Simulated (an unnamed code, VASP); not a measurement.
Ir12S in VASP and in the unnamed code

Contents of INCAR:

```
ALGO = Normal ; DIPOL = 0.5 0.5 0.295
EDIFF = 1E-7 ; ENCUT = 520
GGA = PE ; IDIPOL = 3
ISIF = 2 ; ISMEAR = 0
IVDW = 12 ; LASPH = T
LCHARG = F ; LDIPOL = T
LREAL = F ; LWAVE = F
NBANDS = 69 ; NELM = 60
PREC = Accurate ; SIGMA = 0.1
```

KPOINTS

```
k-points
0
Gamma
  5 5 1
```

The input POSCAR:

```
Ir12S
1.0
    5.4309029918      0.0000000000      0.0000000000
    0.0000000000      5.4309029918      0.0000000000
    0.0000000000      0.0000000000     21.0013955423
Ir S
12 1
Direct
    0.2500000000      0.2500000000      0.1904635333
    0.2500000000      0.7500000000      0.1904635333
    0.7500000000      0.2500000000      0.1904635333
    0.7500000000      0.7500000000      0.1904635333
    0.0000000000      0.0000000000      0.2785823619
    0.0000000000      0.5000000000      0.2785823619
    0.5000000000      0.0000000000      0.2785823619
    0.5000000000      0.5000000000      0.2785823619
    0.2500000000      0.2500000000      0.3667087517
    0.2500000000      0.7500000000      0.3667087517
    0.7500000000      0.2500000000      0.3667087517
    0.7500000000      0.7500000000      0.3667087517
    0.4166666667      0.5000000000      0.4857484600
```

Input for the unnamed code:

```yaml
crystal:
  lattice:
    - [5.4309029918, 0.0, 0.0]
    - [0.0, 5.4309029918, 0.0]
    - [0.0, 0.0, 21.0013955423]
  atoms:
    - { symbol: Ir, position: [0.25, 0.25, 0.1904635333] }
    - { symbol: Ir, position: [0.25, 0.75, 0.1904635333] }
    - { symbol: Ir, position: [0.75, 0.25, 0.1904635333] }
    - { symbol: Ir, position: [0.75, 0.75, 0.1904635333] }
    - { symbol: Ir, position: [0.0, 0.0, 0.2785823619] }
    - { symbol: Ir, position: [0.0, 0.5, 0.2785823619] }
    - { symbol: Ir, position: [0.5, 0.0, 0.2785823619] }
    - { symbol: Ir, position: [0.5, 0.5, 0.2785823619] }
    - { symbol: Ir, position: [0.25, 0.25, 0.3667087517] }
    - { symbol: Ir, position: [0.25, 0.75, 0.3667087517] }
    - { symbol: Ir, position: [0.75, 0.25, 0.3667087517] }
    - { symbol: Ir, position: [0.75, 0.75, 0.3667087517] }
    - { symbol: S, position: [0.4166666667, 0.5, 0.48574846] }
basis:
  ecutwfc: 420
kpoints:
  mp_grid: { grid: [5, 5, 1] }
hamiltonian:
  xc: pbe
  pseudopotentials: { kind: paw, paw: { folder: soft_1 } }
  dispersion: d3bj
scf:
  occupations: { method: gaussian, width: 0.1 }
output:
  forces: true
  eigenvalues: true
efield:
  axis: 3
  dipole_correction: true
  ramp_width: 0.04
```

Alike in both runs: task single point; functional PBE; dispersion D3(BJ); k mesh 5 × 5 × 1; occupations gaussian, width 0.1 eV; no spin polarisation.

|  | VASP | unnamed code |
| --- | --- | --- |
| version | VASP 6.6.1 | unnamed code |
| potentials or method | VASP PAW PBE potentials, release 64 (Ir, S) | scalar-relativistic, plane waves, PAW |
| plane-wave cutoff (eV) | 520 | 420 |
| valence electrons in the cell | 114 | 210 |

|  | VASP | unnamed code | unnamed code less VASP |
| --- | --- | --- | --- |
| gap on the k mesh at the Fermi level (eV) | none | none | - |
| rms of the force components (eV/Å) | 0.710 | 0.703 | -0.0071 |

Atom by atom the forces differ by 0.024 eV/Å (rms over components). A gap of «none» marks a metal or a gap that the smearing closes. VASP's potentials hold 114 valence electrons a cell and the unnamed code's 210, so a difference there can come from the potentials and not from the codes.

Neither program's run includes spin-orbit coupling.

How long it took:

- unnamed code: 73 s of wall time on 2 threads of an Arm Neoverse N1, started by `dft run input.yaml --threads 2 --pin off --max-ram 6144MiB --backend cpu --events-out ev --progress --plain --runs-dir out`.

Each time is that of a single run on a shared host, so it is rough. A run may also have computed things that aren't shown. The unnamed code was a development build.
